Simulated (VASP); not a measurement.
# Si2P (P-6m2) in VASP: notebook

The runs below take Si2P through single point, relaxation of cell and atoms, with PBE.

All numbers are computed with VASP 6.6.1; they aren't measurements. Logs are shortened: lines on timing, memory, paths and dates and some standing lists are left out, and cuts for length are marked.

## (1) The cell of the first run

It takes space group P-6m2 (No. 187, hexagonal). The conventional cell has a = 3.899 Å, b = 3.899 Å, c = 9.646 Å, α = 90.00°, β = 90.00°, γ = 120.00°. Si (site symmetry 3m) has 1 P at 2.38 Å and 1 Si at 2.44 Å within 3.1 Å. Within 3.0 Å of Si (site symmetry -6m2) lie 3 P at 2.25 Å and 2 Si at 2.44 Å. Si (site symmetry -6m2) has 3 P at 2.25 Å within 3.0 Å. Within 3.0 Å of P (site symmetry -6m2) lie 5 Si at 2.25 to 2.38 Å. Within 3.0 Å of P (site symmetry -6m2) lie 3 Si at 2.25 Å.

The cell was generated, and may not be a known phase.

## (2) Single point, PBE

The input, INCAR:

```
SYSTEM = Si2P
PREC = Accurate ; ENCUT = 500
EDIFF = 1E-6 ; ISMEAR = 0
SIGMA = 0.2 ; LREAL = .False.
LASPH = .True. ; NELM = 120
ALGO = Normal ; ISIF = 2
LWAVE = .False. ; LCHARG = .True.
GGA = PE ; LELF = .True.
LVHAR = .True. ; NBANDS = 22
GGA_COMPAT = .False.
```

The input, KPOINTS:

```
Automatic mesh
0
Gamma
  5 5 2
  0 0 0
```

The input, POSCAR:

```
Si2P
1.0
    3.8992790504      0.0000000000      0.0000000000
   -1.9496395252      3.3768747141      0.0000000000
    0.0000000000      0.0000000000      9.6456130318
Si P
4 2
Direct
    0.0000000000      0.0000000000      0.2468073946
    0.0000000000      0.0000000000      0.7531926054
    0.0000000000      0.0000000000      0.5000000000
    0.6666666667      0.3333333333      0.0000000000
    0.0000000000      0.0000000000      0.0000000000
    0.6666666667      0.3333333333      0.5000000000
```

Potentials or basis: VASP PAW PBE potentials, release 64 (Si, P).

The run is started by

```bash
$ cat potpaw_PBE.64/Si/POTCAR potpaw_PBE.64/P/POTCAR > POTCAR
$ mpirun -np 1 vasp_std > vasp.out
```

OUTCAR:

```text
SYSTEM = Si2P
   PREC = Accurate
   ENCUT = 500
   EDIFF = 1E-6
   ISMEAR = 0
   LREAL = .False.
   LASPH = .True.
   NELM = 120
   ISIF = 2
   GGA = PE

 ion  position               nearest neighbor table
   1  0.000  0.000  0.247-   5 2.38   3 2.44
   2  0.000  0.000  0.753-   5 2.38   3 2.44
   3  0.000  0.000  0.500-   6 2.25   6 2.25   6 2.25   1 2.44   2 2.44
   4  0.667  0.333  0.000-   5 2.25   5 2.25   5 2.25
   5  0.000  0.000  0.000-   4 2.25   4 2.25   4 2.25   1 2.38   2 2.38
   6  0.667  0.333  0.500-   3 2.25   3 2.25   3 2.25

  LATTYP: Found a hexagonal cell.
 ALAT       =     3.8992790504
 C/A-ratio  =     2.4736913945

  Lattice vectors:

 A1 = (   3.8992790504,   0.0000000000,   0.0000000000)
 A2 = (  -1.9496395252,   3.3768747141,   0.0000000000)
 A3 = (   0.0000000000,   0.0000000000,   9.6456130318)

Analysis of symmetry for initial positions (statically):
=====================================================================
 Subroutine PRICEL returns:
 Original cell was already a primitive cell.

 Routine SETGRP: Setting up the symmetry group for a
 hexagonal supercell.

 Subroutine GETGRP returns: Found 12 space group operations
 (whereof 12 operations were pure point group operations)
 out of a pool of 24 trial point group operations.

The static configuration has the point symmetry D_3h.

Analysis of symmetry for dynamics (positions and initial velocities):
=====================================================================
 Subroutine PRICEL returns:
 Original cell was already a primitive cell.

 Routine SETGRP: Setting up the symmetry group for a
 hexagonal supercell.

 Subroutine GETGRP returns: Found 12 space group operations
 (whereof 12 operations were pure point group operations)
 out of a pool of 24 trial point group operations.

The dynamic configuration has the point symmetry D_3h.

 Subroutine INISYM returns: Found 12 space group operations
 (whereof 12 operations are pure point group operations),
 and found     1 'primitive' translations

----------------------------------------------------------------------------------------

                                     Primitive cell

  volume of cell :     127.0074

  direct lattice vectors                    reciprocal lattice vectors
     3.899279050  0.000000000  0.000000000     0.256457665  0.148065902  0.000000000
    -1.949639525  3.376874714  0.000000000     0.000000000  0.296131804  0.000000000
     0.000000000  0.000000000  9.645613032     0.000000000  0.000000000  0.103674074

  length of vectors
     3.899279050  3.899279050  9.645613032     0.296131804  0.296131804  0.103674074

  position of ions in fractional coordinates (direct lattice)
     0.000000000  0.000000000  0.246807395
     0.000000000  0.000000000  0.753192605
     0.000000000  0.000000000  0.500000000
     0.666666667  0.333333333  0.000000000
     0.000000000  0.000000000  0.000000000
     0.666666667  0.333333333  0.500000000

  ion indices of the primitive-cell ions
   primitive index   ion index
                 1           1
                 2           2
                 3           3
                 4           4
                 5           5
                 6           6

----------------------------------------------------------------------------------------

 KPOINTS: Automatic mesh

Automatic generation of k-mesh.
 Grid dimensions read from file:
 generate k-points for:    5    5    2

 Generating k-lattice:

  Cartesian coordinates                     Fractional coordinates (reciprocal lattice)
     0.051291533  0.029613180  0.000000000     0.200000000  0.000000000  0.000000000
     0.000000000  0.059226361  0.000000000     0.000000000  0.200000000  0.000000000
     0.000000000  0.000000000  0.051837037     0.000000000  0.000000000  0.500000000

  Length of vectors
     0.059226361  0.059226361  0.051837037

  Shift w.r.t. Gamma in fractional coordinates (k-lattice)
     0.000000000  0.000000000  0.000000000

 Subroutine IBZKPT returns following result:
 ===========================================

 Found     10 irreducible k-points:

 Following reciprocal coordinates:
            Coordinates               Weight
  0.000000  0.000000  0.000000      1.000000
  0.200000 -0.000000  0.000000      6.000000
  0.400000  0.000000  0.000000      6.000000
  0.200000  0.200000  0.000000      6.000000
  0.400000  0.200000  0.000000      6.000000
  0.000000  0.000000  0.500000      1.000000
  0.200000 -0.000000  0.500000      6.000000
  0.400000  0.000000  0.500000      6.000000
  0.200000  0.200000  0.500000      6.000000
  0.400000  0.200000  0.500000      6.000000
   k-points           NKPTS =     10   k-points in BZ     NKDIM =     10   number of bands    NBANDS=     22
   number of dos      NEDOS =    301   number of ions     NIONS =      6
   total plane-waves  NPLWV =  54880
   dimension x,y,z NGX =    28 NGY =   28 NGZ =   70
   dimension x,y,z NGXF=    56 NGYF=   56 NGZF=  140
   ions per type =               4   2
   NGX,Y,Z   is equivalent  to a cutoff of  11.94, 11.94, 12.06 a.u.
   NGXF,Y,Z  is equivalent  to a cutoff of  23.88, 23.88, 24.13 a.u.
 SYSTEM =  Si2P
   PREC   = accura    normal or accurate (medium, high low for compatibility)
   ISTART =      0    job   : 0-new  1-cont  2-samecut
   ICHARG =      2    charge: 1-file 2-atom 10-const
   ISPIN  =      1    spin polarized calculation?
   LNONCOLLINEAR =      F non collinear calculations
   LSORBIT =      F    spin-orbit coupling
   LASPH  =      T    aspherical Exc in radial PAW
   ENCUT  =  500.0 eV  36.75 Ry    6.06 a.u.   7.11  7.11 17.59*2*pi/ulx,y,z
   NELM   =    120;   NELMIN=  2; NELMDL= -5     # of ELM steps
   EDIFF  = 0.1E-05   stopping-criterion for ELM
   LREAL  =      F    real-space projection
   EDIFFG = 0.1E-04   stopping-criterion for IOM
   NSW    =      0    number of steps for IOM
   IBRION =     -1    ionic relax: 0-MD 1-quasi-New 2-CG
   NFREE  =      0    steps in history (QN), initial steepest desc. (CG)
   ISIF   =      2    stress and relaxation
   ISYM   =      2    0-nonsym 1-usesym 2-fastsym
   POTIM  = 0.5000    time-step for ionic-motion
   TEBEG  =    0.0;   TEEND  =   0.0 temperature during run
   PSTRESS=    0.0 pullay stress
   NELECT =      26.0000    total number of electrons
   NUPDOWN=      -1.0000    fix difference up-down
   EMIN   =  10.00;   EMAX   =-10.00  energy-range for DOS
   EFERMI =   0.00;   METHOD = LEGACY
   ISMEAR =     0;   SIGMA  =   0.20  broadening in eV -4-tet -1-fermi 0-gaus
   EFERMI_NEDOS =   21; number of points for ismear=-14 and -15
   IALGO  =     38    algorithm
   IMIX   =      4    mixing-type and parameters
     AMIX     =   0.40;   BMIX     =  1.00
     AMIX_MAG =   1.60;   BMIX_MAG =  1.00
  volume/ion in A,a.u.               =      21.17       142.85
  Fermi-wavevector in a.u.,A,eV,Ry     =   0.964842  1.823287 12.665939  0.930920
  Thomas-Fermi vector in A             =   2.094508
   LORBIT       =      0    0 simple, 1 ext, 2 COOP (PROOUT), +10 PAW based schemes
   GGA     = PE    functional components
   LHFCALC =     F    Hartree Fock is set to
   AEXX    =    0.0000 exact exchange contribution
   IVDW    =     0    specifies the selected vdW correction
   LEPSILON=     F    determine dielectric tensor
   LRPA    =     F    only Hartree local field effects (RPA)
 non-spin polarized calculation
 Gauss-broadening in eV      SIGMA  =   0.20
  energy-cutoff  :      500.00
  volume of cell :      127.01
 maximum number of plane-waves:      3253
   NGX = 15   NGY = 15   NGZ = 35

 number of electron      26.0000000 magnetization

 Free energy of the ion-electron system (eV)
  ---------------------------------------------------
  ext. energy  EPLUGINS =         0.00000000
  ---------------------------------------------------
  free energy    TOTEN  =       -27.47971787 eV

  energy without entropy =      -27.42325652  energy(sigma->0) =      -27.45148720

 E-fermi :   5.5745     XC(G=0):  -9.3731

 val. band max:        5.5130235901   @ k =   0.4000   0.0000   0.0000
 cond. band min:       5.5909849811   @ k =   0.2000   0.2000   0.0000
 fundamental gap:      0.0779613910
 Fermi energy:         5.5745331475

 k-point     1 :       0.0000    0.0000    0.0000
  band No.  band energies     occupation
      1      -8.6400      2.00000
      2      -7.9713      2.00000
      3      -3.7345      2.00000
      4      -1.0147      2.00000
      5      -0.5006      2.00000
      6       1.5315      2.00000
[... 14 lines left out ...]
     21       8.4991      0.00000
     22       9.2374      0.00000

 k-point     2 :       0.2000   -0.0000    0.0000
  band No.  band energies     occupation
      1      -8.2683      2.00000
      2      -7.5585      2.00000
      3      -3.4006      2.00000
      4      -1.4596      2.00000
      5      -0.8327      2.00000
      6      -0.1663      2.00000
[... 14 lines left out ...]
     21       8.8072      0.00000
     22       8.9341      0.00000

 k-point     3 :       0.4000    0.0000    0.0000
  band No.  band energies     occupation
      1      -7.3987      2.00000
      2      -6.4896      2.00000
      3      -3.5248      2.00000
      4      -3.1824      2.00000
      5      -2.6732      2.00000
      6       0.5061      2.00000
[... 14 lines left out ...]
     21      10.9975      0.00000
     22      11.5534      0.00000
[... 126 lines left out ...]
 k-point     9 :       0.2000    0.2000    0.5000
  band No.  band energies     occupation
      1      -7.6019      2.00000
      2      -6.8263      2.00000
      3      -3.0875      2.00000
      4      -2.6082      2.00000
      5      -1.8116      2.00000
      6      -1.5893      2.00000
[... 14 lines left out ...]
     21      11.0137      0.00000
     22      11.5989      0.00000

 k-point    10 :       0.4000    0.2000    0.5000
  band No.  band energies     occupation
      1      -7.0047      2.00000
      2      -5.8914      2.00000
      3      -4.2383      2.00000
      4      -3.6423      2.00000
      5      -1.6110      2.00000
      6      -1.0632      2.00000
[... 14 lines left out ...]
     21      10.6822      0.00000
     22      10.7975      0.00000

------------------------ aborting loop because EDIFF is reached ----------------------------------------

  FORCE on cell =-STRESS in cart. coord.  units (eV):
  Direction    XX          YY          ZZ          XY          YZ          ZX
  --------------------------------------------------------------------------------------
  -------------------------------------------------------------------------------------
  Total       -0.0901328     -0.0901328      0.4393730      0.0000000      0.0000000      0.0000000
  in kB       -1.1370105     -1.1370105      5.5426162      0.0000000      0.0000000      0.0000000
  external PRESSURE =       1.0895318 kB  Pullay stress =       0.0000000 kB

 VOLUME and BASIS-vectors are now :
 -----------------------------------------------------------------------------
  energy-cutoff  :      500.00
  volume of cell :      127.01
      direct lattice vectors                 reciprocal lattice vectors
     3.899279050  0.000000000  0.000000000     0.256457665  0.148065902  0.000000000
    -1.949639525  3.376874714  0.000000000     0.000000000  0.296131804  0.000000000
     0.000000000  0.000000000  9.645613032     0.000000000  0.000000000  0.103674074

 POSITION                                       TOTAL-FORCE (eV/Angst)
 -----------------------------------------------------------------------------------
      0.00000      0.00000      2.38061         0.000000      0.000000     -0.029660
      0.00000      0.00000      7.26500         0.000000      0.000000      0.029660
      0.00000      0.00000      4.82281         0.000000      0.000000      0.000000
      1.94964      1.12562      0.00000        -0.000000      0.000000      0.000000
      0.00000      0.00000      0.00000         0.000000     -0.000000      0.000000
      1.94964      1.12562      4.82281         0.000000      0.000000      0.000000
 -----------------------------------------------------------------------------------
    total drift:                                0.000000     -0.000000      0.000000

  FREE ENERGIE OF THE ION-ELECTRON SYSTEM (eV)
  ---------------------------------------------------
  free  energy   TOTEN  =       -27.4797178694 eV

  energy  without entropy=      -27.4232565231  energy(sigma->0) =      -27.45148720
```

Wall time 19 s (1 thread of Intel Xeon 8481C, shared host); peak memory 0.22 GiB.

What came out:

| Quantity | Value |
| --- | --- |
| Free energy | -27.4797 eV |
| Pressure | 0.1 GPa |
| Largest force | 0.030 eV/Å |
| Band gap on the k mesh | zero (bands 13 and 14 overlap by 1.53 eV) |

Forces on the atoms (eV/Å):
```
Si   0.000  0.000 -0.030
Si   0.000  0.000  0.030
Si   0.000  0.000  0.000
Si   0.000  0.000  0.000
P    0.000  0.000  0.000
P    0.000  0.000  0.000
```

Levels at points of the mesh, in eV from the Fermi level:
```tsv
k point	band 9	band 10	band 11	band 12	band 13	band 14	band 15	band 16
(0.00, 0.00, 0.00)	-3.56	-2.47	-2.00	-0.07	1.09	1.09	1.49	1.49
(0.00, 0.00, 0.50)	-3.58	-3.22	-1.93	-0.99	1.13	1.13	1.27	1.27
```

Caveat: the k points lie up to 0.37 Å⁻¹ apart, too coarse for converged energies and pressures of a metal.

[end of part 1 of 2]

The gap in the log of VASP goes by the Fermi energy; the results here count the filled bands.